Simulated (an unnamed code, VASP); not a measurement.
# Two plane-wave programs on HfSi2

```
Hf Si
1.0
     1.85278   -7.26923    0.00000
     1.85278    7.26923    0.00000
     0.00000    0.00000    3.65125
Hf Si
2 4
Direct
  0.89513 0.10487 0.75000
  0.10487 0.89513 0.25000
  0.55459 0.44541 0.75000
  0.44541 0.55459 0.25000
  0.25012 0.74988 0.75000
  0.74988 0.25012 0.25000
```

Alike in both runs: task relaxation of cell and atoms; functional PBE; k mesh 10 × 10 × 10; occupations gaussian, width 0.1 eV; no spin polarisation.

|  | VASP | unnamed code |
| --- | --- | --- |
| version | VASP 6.6.1 | unnamed code |
| potentials or method | VASP PAW PBE potentials, release 64 (Hf_pv, Si) | scalar-relativistic, plane waves, PAW |
| plane-wave cutoff (eV) | 500 | 420 |
| valence electrons in the cell | 36 | 68 |

```tsv
	VASP	unnamed code	unnamed code less VASP
gap on the k mesh at the Fermi level, each at its own relaxed structure (eV)	none	none	-
relaxed volume (Å³/atom)	16.39	16.39	+0.003
relaxed length of the cell vector where the two differ most in proportion (Å)	3.658	3.660	+0.0018
```

A gap of «none» marks a metal or a gap that the smearing closes. VASP's potentials hold 36 valence electrons a cell and the unnamed code's 68, so a difference there can come from the potentials and not from the codes.

Spin-orbit coupling is off throughout.

How long it took:

|  | VASP | unnamed code |
| --- | --- | --- |
| wall time | not given | 190 s |
| run on | 1 core | 1 thread |
| processor | Intel Xeon Platinum 8488C (Sapphire Rapids) | Arm Neoverse V2 |
| launch command | `mpirun -np 1 vasp_std > vasp.out` | `dft run input.yaml --threads 1 --pin off --max-ram 2560MiB --backend cpu --events-out ev --progress --plain --runs-dir out` |

Each run was timed once on a shared host, so it is rough. The unnamed code's time covers its whole relaxation, of 5 steps. The unnamed code was a development build. These times show the scale of the cost.
